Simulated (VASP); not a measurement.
Ba:

```xyz
1
Lattice="0.0000 3.2327 3.2327 3.2327 0.0000 3.2327 3.2327 3.2327 0.0000" Properties=species:S:1:pos:R:3 pbc="T T T"
Ba    0.0000    0.0000    0.0000
```

This isn't the form of Ba at room conditions, which is bcc.

| Property | Result |
| --- | --- |
| Program | VASP 6.6.1 |
| Task | relaxation of cell and atoms |
| Functional | PBEsol |
| Potentials or basis | VASP PAW PBE potentials, release 64 (Ba_sv) |
| Cutoff | 500 eV |
| k mesh | 12 × 12 × 12 |
| Occupations | methfessel-paxton, width 0.05 eV |
| Spin | no spin polarisation |

At the start: pressure -1.0 GPa; volume 67.56 Å³/atom.

Question: Where does the relaxation end?

Answer: Over 4 steps the energy falls by 28.8 meV/atom and the volume is 59.25 Å³/atom (-12.3 %); space group Fm-3m (No. 225, to 0.1 Å) before and after.

The path:
| step | energy change (eV) | largest force (eV/Å) | pressure (GPa) | volume (Å³) |
| --- | --- | --- | --- | --- |
| 1 | 0.0000 | 0.0000 | -1.01 | 67.56 |
| 2 | -0.0208 | 0.0000 | -0.59 | 63.48 |
| 3 | -0.0286 | 0.0000 | -0.10 | 59.90 |
| 4 | -0.0288 | 0.0000 | 0.01 | 59.25 |

Final structure:
```
Ba
1.0
     0.00000    3.09431    3.09431
     3.09431    0.00000    3.09431
     3.09431    3.09431    0.00000
Ba
1
Direct
  0.00000 0.00000 0.00000
```

Caveat: the PAW data sets were made with another functional, which shifts forces and pressure a little.

The PBEsol cell relaxation behind this needed 2.4 min (wall time) on one MPI rank of Intel Xeon (Emerald Rapids). The command was `mpirun -np 1 vasp_std > vasp.out`. The host was shared with other jobs.
